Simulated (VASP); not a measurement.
# K in VASP: single point with RPBE

Aim: the single point of K with RPBE.

Everything below comes from runs of VASP 6.6.1. Logs are shortened: lines on timing, memory, paths and dates and some standing lists are left out, and cuts for length are marked.

**1. The cell of the first run**

The cell holds a single atom in a box, 1 atom: a = 14.000 Å, b = 14.400 Å, c = 14.800 Å, α = 90.00°, β = 90.00°, γ = 90.00°.

**2. Single point, RPBE, collinear spin**

Contents of INCAR:

```
PREC     = Accurate       # precision mode
ENCUT    = 400            # plane-wave cutoff, eV
EDIFF    = 1E-6           # SCF threshold, eV
ISMEAR   = -1             # smearing method
SIGMA    = 0.01           # smearing width, eV
LREAL    = F              # projectors in reciprocal space
LASPH    = T              # aspherical terms in the spheres
NELM     = 200            # most SCF steps
ALGO     = Normal         # electronic algorithm
ISIF     = 2              # what is computed and relaxed
LWAVE    = F              # write WAVECAR
LCHARG   = F              # write CHGCAR
ISPIN    = 2              # spin polarisation
MAGMOM   = 1              # initial moments
LORBIT   = 11             # projections on sites
GGA      = RP             # functional
NBANDS   = 14             # bands
ISYM     = 0            
GGA_COMPAT= F
```

Contents of KPOINTS:

```
Automatic mesh
0
Gamma
  1 1 1
```

Contents of POSCAR:

```
K
1.0
   14.0000000000      0.0000000000      0.0000000000
    0.0000000000     14.4000000000      0.0000000000
    0.0000000000      0.0000000000     14.8000000000
K
1
Direct
    0.5000000000      0.5000000000      0.5000000000
```

Potentials or basis: VASP PAW PBE potentials, release 64 (K_sv).

Run with:

```
> cat potpaw_PBE.64/K_sv/POTCAR > POTCAR
> mpirun -np 1 vasp_gam > vasp.out
```

OUTCAR:

```text
PREC = Accurate
   ENCUT = 400
   EDIFF = 1E-6
   ISMEAR = -1
   LREAL = F
   LASPH = T
   NELM = 200
   ISIF = 2
   ISPIN = 2
   LORBIT = 11
   GGA = RP
   ISYM = 0

 ion  position               nearest neighbor table
   1  0.500  0.500  0.500-

IMPORTANT INFORMATION: All symmetrisations will be switched off!
NOSYMM: (Re-)initialisation of all symmetry stuff for point group C_1.

----------------------------------------------------------------------------------------

                                     Primitive cell

  volume of cell :    2983.6800

  direct lattice vectors                    reciprocal lattice vectors
    14.000000000  0.000000000  0.000000000     0.071428571  0.000000000  0.000000000
     0.000000000 14.400000000  0.000000000     0.000000000  0.069444444  0.000000000
     0.000000000  0.000000000 14.800000000     0.000000000  0.000000000  0.067567568

  length of vectors
    14.000000000 14.400000000 14.800000000     0.071428571  0.069444444  0.067567568

  position of ions in fractional coordinates (direct lattice)
     0.500000000  0.500000000  0.500000000

  ion indices of the primitive-cell ions
   primitive index   ion index
                 1           1

----------------------------------------------------------------------------------------

 KPOINTS: Automatic mesh

Automatic generation of k-mesh.
 Grid dimensions read from file:
 generate k-points for:    1    1    1

 Generating k-lattice:

  Cartesian coordinates                     Fractional coordinates (reciprocal lattice)
     0.071428571  0.000000000  0.000000000     1.000000000  0.000000000  0.000000000
     0.000000000  0.069444444  0.000000000     0.000000000  1.000000000  0.000000000
     0.000000000  0.000000000  0.067567568     0.000000000  0.000000000  1.000000000

  Length of vectors
     0.071428571  0.069444444  0.067567568

  Shift w.r.t. Gamma in fractional coordinates (k-lattice)
     0.000000000  0.000000000  0.000000000

 Subroutine IBZKPT returns following result:
 ===========================================

 Found      1 irreducible k-points:

 Following reciprocal coordinates:
            Coordinates               Weight
  0.000000  0.000000  0.000000      1.000000
   k-points           NKPTS =      1   k-points in BZ     NKDIM =      1   number of bands    NBANDS=     14
   number of dos      NEDOS =    301   number of ions     NIONS =      1
   total plane-waves  NPLWV = 903168
   dimension x,y,z NGX =    96 NGY =   96 NGZ =   98
   dimension x,y,z NGXF=   192 NGYF=  192 NGZF=  196
   ions per type =               1
   NGX,Y,Z   is equivalent  to a cutoff of  11.40, 11.08, 11.01 a.u.
   NGXF,Y,Z  is equivalent  to a cutoff of  22.80, 22.17, 22.02 a.u.
 SYSTEM =  unknown system
   PREC   = accura    normal or accurate (medium, high low for compatibility)
   ISTART =      0    job   : 0-new  1-cont  2-samecut
   ICHARG =      2    charge: 1-file 2-atom 10-const
   ISPIN  =      2    spin polarized calculation?
   LNONCOLLINEAR =      F non collinear calculations
   LSORBIT =      F    spin-orbit coupling
   LASPH  =      T    aspherical Exc in radial PAW
   ENCUT  =  400.0 eV  29.40 Ry    5.42 a.u.  22.83 23.48 24.14*2*pi/ulx,y,z
   NELM   =    200;   NELMIN=  2; NELMDL= -5     # of ELM steps
   EDIFF  = 0.1E-05   stopping-criterion for ELM
   LREAL  =      F    real-space projection
   EDIFFG = 0.1E-04   stopping-criterion for IOM
   NSW    =      0    number of steps for IOM
   IBRION =     -1    ionic relax: 0-MD 1-quasi-New 2-CG
   NFREE  =      0    steps in history (QN), initial steepest desc. (CG)
   ISIF   =      2    stress and relaxation
   ISYM   =      0    0-nonsym 1-usesym 2-fastsym
   POTIM  = 0.5000    time-step for ionic-motion
   TEBEG  =    0.0;   TEEND  =   0.0 temperature during run
   PSTRESS=    0.0 pullay stress
   NELECT =       9.0000    total number of electrons
   NUPDOWN=      -1.0000    fix difference up-down
   EMIN   =  10.00;   EMAX   =-10.00  energy-range for DOS
   EFERMI =   0.00;   METHOD = LEGACY
   ISMEAR =    -1;   SIGMA  =   0.01  broadening in eV -4-tet -1-fermi 0-gaus
   EFERMI_NEDOS =   21; number of points for ismear=-14 and -15
   IALGO  =     38    algorithm
   IMIX   =      4    mixing-type and parameters
     AMIX     =   0.40;   BMIX     =  1.00
     AMIX_MAG =   1.60;   BMIX_MAG =  1.00
  volume/ion in A,a.u.               =    2983.68     20134.87
  Fermi-wavevector in a.u.,A,eV,Ry     =   0.236540  0.446996  0.761263  0.055951
  Thomas-Fermi vector in A             =   1.037066
   LORBIT       =     11    0 simple, 1 ext, 2 COOP (PROOUT), +10 PAW based schemes
   GGA     = RP    functional components
   LHFCALC =     F    Hartree Fock is set to
   AEXX    =    0.0000 exact exchange contribution
   IVDW    =     0    specifies the selected vdW correction
   LEPSILON=     F    determine dielectric tensor
   LRPA    =     F    only Hartree local field effects (RPA)
 spin polarized calculation
  energy-cutoff  :      400.00
  volume of cell :     2983.68
 maximum number of plane-waves:     27122
 NGX is ok and might be reduce to    90

 number of electron       8.9999998 magnetization       1.0000001

 Free energy of the ion-electron system (eV)
  ---------------------------------------------------
  ext. energy  EPLUGINS =         0.00000000
  ---------------------------------------------------
  free energy    TOTEN  =        -0.13027796 eV

  energy without entropy =       -0.13027796  energy(sigma->0) =       -0.13027796

 E-fermi :  -2.1592     XC(G=0):  -0.4944

 val. band max:       -2.4383839219   @ k =   0.0000   0.0000   0.0000
 cond. band min:      -1.6147048505   @ k =   0.0000   0.0000   0.0000
 fundamental gap:      0.8236790714
 Fermi energy:        -2.1591748428

 spin component 1

 k-point     1 :       0.0000    0.0000    0.0000
  band No.  band energies     occupation
      1     -35.2996      1.00000
      2     -18.7355      1.00000
      3     -18.7355      1.00000
      4     -18.7354      1.00000
      5      -2.4384      1.00000
      6      -0.8963      0.00000
      7      -0.8899      0.00000
      8      -0.8822      0.00000
      9      -0.3684      0.00000
     10      -0.1094      0.00000
     11      -0.1021      0.00000
     12       0.1545      0.00000
     13       0.1647      0.00000
     14       0.1727      0.00000
 Fermi energy:        -2.1591748428

 spin component 2

 k-point     1 :       0.0000    0.0000    0.0000
  band No.  band energies     occupation
      1     -35.2401      1.00000
      2     -18.6590      1.00000
      3     -18.6590      1.00000
      4     -18.6589      1.00000
      5      -1.6147      0.00000
      6       0.1939      0.00000
      7       0.2964      0.00000
      8       0.3030      0.00000
      9       0.3105      0.00000
     10       0.7241      0.00000
     11       0.7612      0.00000
     12       1.0158      0.00000
     13       1.0422      0.00000
     14       1.0735      0.00000

------------------------ aborting loop because EDIFF is reached ----------------------------------------

  FORCE on cell =-STRESS in cart. coord.  units (eV):
  Direction    XX          YY          ZZ          XY          YZ          ZX
  --------------------------------------------------------------------------------------
  -------------------------------------------------------------------------------------
  Total       -0.0209201     -0.0167760     -0.0134546     -0.0000000      0.0000000      0.0000000
  in kB       -0.0112337     -0.0090084     -0.0072248     -0.0000000      0.0000000      0.0000000
  external PRESSURE =      -0.0091556 kB  Pullay stress =       0.0000000 kB

 VOLUME and BASIS-vectors are now :
 -----------------------------------------------------------------------------
  energy-cutoff  :      400.00
  volume of cell :     2983.68
      direct lattice vectors                 reciprocal lattice vectors
    14.000000000  0.000000000  0.000000000     0.071428571  0.000000000  0.000000000
     0.000000000 14.400000000  0.000000000     0.000000000  0.069444444  0.000000000
     0.000000000  0.000000000 14.800000000     0.000000000  0.000000000  0.067567568

 POSITION                                       TOTAL-FORCE (eV/Angst)
 -----------------------------------------------------------------------------------
      7.00000      7.20000      7.40000        -0.000000     -0.000000      0.000000
 -----------------------------------------------------------------------------------
    total drift:                               -0.000000     -0.000000      0.000000

  FREE ENERGIE OF THE ION-ELECTRON SYSTEM (eV)
  ---------------------------------------------------
  free  energy   TOTEN  =        -0.1302779577 eV

  energy  without entropy=       -0.1302779577  energy(sigma->0) =       -0.13027796

 total charge

# of ion       s       p       d       tot
------------------------------------------
    1        1.989   5.565   0.000   7.554

 magnetization (x)

# of ion       s       p       d       tot
------------------------------------------
    1        0.042  -0.007   0.000   0.035
```

Wall time 7 min (1 thread of Intel Xeon 8481C, shared host); peak memory 1.9 GiB.

What came out:

* Free energy: -0.1303 eV
* Pressure: 0.0 GPa
* Band gap on the k mesh: 0.82 eV
* Net moment: 1.00 μB per cell
* Site moments: K +0.04 μB
* Valence electrons inside the program's atomic spheres: K 7.55

Caveat: the PAW data sets were made with another functional, which shifts forces and pressure a little.
